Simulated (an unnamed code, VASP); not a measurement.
## One calculation of Mo4W, two programs

```
Mo W
1.0
    -3.53970    3.53970    1.58237
     3.53970   -3.53970    1.58237
     3.53970    3.53970   -1.58237
Mo W
4 1
Direct
  0.60020 0.19993 0.80013
  0.19993 0.39980 0.59974
  0.80007 0.60020 0.40026
  0.39980 0.80007 0.19987
  0.00000 0.00000 0.00000
```

Alike in both runs: functional PBE; k mesh 14 × 14 × 14; occupations gaussian, width 0.1 eV; no spin polarisation.

The unnamed code relaxed the structure, and its values are those at the end. VASP's run is a single point on that final structure, the one shown.

|  | VASP | unnamed code |
| --- | --- | --- |
| version | VASP 6.6.1 | unnamed code |
| potentials or method | VASP PAW PBE potentials, release 64 (Mo_sv, W_sv) | scalar-relativistic, plane waves, PAW |
| plane-wave cutoff (eV) | 520 | 420 |
| valence electrons in the cell | 70 | 70 |

|  | VASP | unnamed code | unnamed code less VASP |
| --- | --- | --- | --- |
| gap on the k mesh at the Fermi level (eV) | none | none | - |
| pressure (GPa) | 0.5 | 0.0 | -0.51 |
| rms of the force components (eV/Å) | 0.004 | 0.001 | -0.0023 |

A gap of «none» marks a metal or a gap that the smearing closes.

Spin-orbit coupling is off throughout.

Time and hardware:

- unnamed code: 234 s of wall time on 1 thread of an Intel Xeon Platinum 8375C (Ice Lake), started by `dft run input.yaml --threads 1 --pin off --max-ram 2560MiB --backend cpu --events-out ev --progress --plain --runs-dir out`.

Each run was timed once on a shared host, so it is rough. The unnamed code's time covers its whole relaxation, of 4 steps. The unnamed code was a development build.
